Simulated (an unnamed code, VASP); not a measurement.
**One calculation of MgCd3Se2, two programs**

Contents of INCAR:

```
ALGO = Normal ; EDIFF = 1E-6
ENCUT = 600 ; GGA = RP
GGA_COMPAT = F ; ISIF = 2
ISMEAR = 0 ; LASPH = T
LCHARG = F ; LREAL = F
LWAVE = F ; NBANDS = 34
NELM = 120 ; PREC = Accurate
SIGMA = 0.1
```

The input KPOINTS:

```
k-points
0
Gamma
  12 12 6
```

The input POSCAR:

```
MgCd3Se2
1.0
    4.7257778631      0.0000000000      0.0000000000
   -2.3628889315      4.0926436821      0.0000000000
    0.0000000000      0.0000000000      7.9038619292
Mg Cd Se
1 3 2
Direct
    0.6666666667      0.3333333333      0.5000000000
    0.6666666667      0.3333333333      0.0000000000
    0.0000000000      0.0000000000      0.5000000000
    0.0000000000      0.0000000000      0.0000000000
    0.3333333333      0.6666666667      0.7103174511
    0.3333333333      0.6666666667      0.2896825489
```

Input for the unnamed code:

```yaml
crystal:
  lattice:
    - [4.7257778631, 0.0, 0.0]
    - [-2.3628889315, 4.0926436821, 0.0]
    - [0.0, 0.0, 7.9038619292]
  atoms:
    - { symbol: Mg, position: [0.6666666667, 0.3333333333, 0.5] }
    - { symbol: Cd, position: [0.6666666667, 0.3333333333, 0.0] }
    - { symbol: Cd, position: [0.0, 0.0, 0.5] }
    - { symbol: Cd, position: [0.0, 0.0, 0.0] }
    - { symbol: Se, position: [0.3333333333, 0.6666666667, 0.7103174511] }
    - { symbol: Se, position: [0.3333333333, 0.6666666667, 0.2896825489] }
kpoints:
  mp_grid: { grid: [12, 12, 6] }
hamiltonian:
  xc: rpbe
scf:
  occupations: { method: gaussian, width: 0.1 }
  initial_density: { chi_scale: 0.0 }
output:
  forces: true
  eigenvalues: true
  stress: true
```

Alike in both runs: task single point; functional RPBE; k mesh 12 × 12 × 6; occupations gaussian, width 0.1 eV; no spin polarisation.

```csv
,VASP,unnamed code
version,VASP 6.6.1,unnamed code
potentials or method,"VASP PAW PBE potentials, release 64 (Mg, Cd, Se)","scalar-relativistic, plane waves, PAW"
plane-wave cutoff (eV),600,420
valence electrons in the cell,50,102
```

```tsv
	VASP	unnamed code	unnamed code less VASP
gap on the k mesh at the Fermi level (eV)	none	none	-
pressure (GPa)	1.9	1.8	-0.08
traceless stress, the component that is largest in VASP (GPa)	-0.39	-0.30	+0.088
rms of the force components (eV/Å)	0.013	0.014	+0.0006
```

VASP's potentials were made for PBE, not for RPBE. Atom by atom the forces differ by 0.001 eV/Å (rms over components). A gap of «none» marks a metal or a gap that the smearing closes. The functional is the same, so the differences come from potentials, cutoffs and numerics. VASP's potentials hold 50 valence electrons a cell and the unnamed code's 102, so a difference there can come from the potentials and not from the codes.

Cost of the runs:

|  | unnamed code | VASP |
| --- | --- | --- |
| wall time | 128 s | not given |
| run on | 1 thread | 1 core |
| processor | Intel Xeon at 2.5 GHz (Skylake/Cascade Lake) | virtual AMD Turin |
| launch command | `dft run input.yaml --threads 1 --pin off --max-ram 2560MiB --backend cpu --events-out ev --progress --plain --runs-dir out` | `mpirun -np 1 vasp_std > vasp.out` |

Each time is that of a single run on a host shared with other jobs, which can slow it. A run may also have computed things that aren't shown. The unnamed code was a development build. These times show the scale of the cost.
